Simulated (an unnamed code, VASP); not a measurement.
This is a calculation of SrLaMg6 for the unnamed code.

File input.yaml:

```yaml
crystal:
  lattice:
    - [5.3566314463, 0.0, 0.0]
    - [0.0, 3.6999788843, 5.7613284244]
    - [0.0, -3.6999788843, 5.7613284244]
  atoms:
    - { symbol: La, position: [0.5, 0.845268, 0.845268] }
    - { symbol: Sr, position: [0.5, 0.337967, 0.337967] }
    - { symbol: Mg, position: [0.0, 0.145589, 0.145589] }
    - { symbol: Mg, position: [0.0, 0.656499, 0.656499] }
    - { symbol: Mg, position: [0.0, 0.678986, 0.166888] }
    - { symbol: Mg, position: [0.0, 0.166888, 0.678986] }
    - { symbol: Mg, position: [0.5, 0.829372, 0.339436] }
    - { symbol: Mg, position: [0.5, 0.339436, 0.829372] }
hamiltonian:
  xc: pbe
  pseudopotentials: { kind: paw }
kpoints:
  mp_grid: { grid: [5, 5, 5] }
scf:
  occupations: { method: fermi_dirac, width: 0.05 }
output:
  forces: true
  stress: true
  eigenvalues: true
```

Potentials or basis: unnamed-code PAW.

Run with:

```sh
$ dft run input.yaml --threads 4 --pin off --max-ram 10240MiB --backend cpu --events-out ev --progress --plain --runs-dir out
```

Q: Translate it to VASP 6.6.1. Potentials there: VASP PAW PBE potentials, release 64 (La, Sr_sv, Mg).

A: As run (the cutoff follows the program's own potentials):

INCAR

```
ALGO = Fast
EDIFF = 1E-6
ENCUT = 520
GGA = PE
ISIF = 2
ISMEAR = -1
LASPH = T
LCHARG = T
LELF = T
LREAL = F
LVHAR = T
LWAVE = F
NBANDS = 26
NELM = 60
PREC = Accurate
SIGMA = 0.05
```

KPOINTS

```
k-points
0
Gamma
  5 5 5
```

The input POSCAR:

```
SrLaMg6
1.0
    5.3566314463      0.0000000000      0.0000000000
    0.0000000000      3.6999788843      5.7613284244
    0.0000000000     -3.6999788843      5.7613284244
La Sr Mg
1 1 6
Direct
    0.5000000000      0.8452680000      0.8452680000
    0.5000000000      0.3379670000      0.3379670000
    0.0000000000      0.1455890000      0.1455890000
    0.0000000000      0.6564990000      0.6564990000
    0.0000000000      0.6789860000      0.1668880000
    0.0000000000      0.1668880000      0.6789860000
    0.5000000000      0.8293720000      0.3394360000
    0.5000000000      0.3394360000      0.8293720000
```

Potentials or basis: VASP PAW PBE potentials, release 64 (La, Sr_sv, Mg).

Command:

```bash
$ cat potpaw_PBE.64/La/POTCAR potpaw_PBE.64/Sr_sv/POTCAR potpaw_PBE.64/Mg/POTCAR > POTCAR
$ mpirun -np 1 vasp_std > vasp.out
```

Both were run:

|  | VASP | unnamed code | unnamed code less VASP |
| --- | --- | --- | --- |
| gap on the k mesh at the Fermi level (eV) | none | none | - |
| pressure (GPa) | 0.5 | 0.6 | +0.06 |
| traceless stress, the component that is largest in VASP (GPa) | 0.05 | 0.03 | -0.028 |
| rms of the force components (eV/Å) | 0.049 | 0.048 | -0.0005 |

Atom by atom the forces differ by 0.001 eV/Å (rms over components). A gap of «none» marks a metal or a gap that the smearing closes. The functional is the same, so the differences come from potentials, cutoffs and numerics. VASP's potentials hold 33 valence electrons a cell and the unnamed code's 81, so a difference there can come from the potentials and not from the codes.

Neither program's run includes spin-orbit coupling.

Run times:

- unnamed code: 7.7 s of wall time on 4 threads of an Arm Neoverse V1, started by `dft run input.yaml --threads 4 --pin off --max-ram 10240MiB --backend cpu --events-out ev --progress --plain --runs-dir out`.

Each time is that of a single run on a shared host, so it is rough. A time includes anything else that the run computed. The unnamed code was a development build.
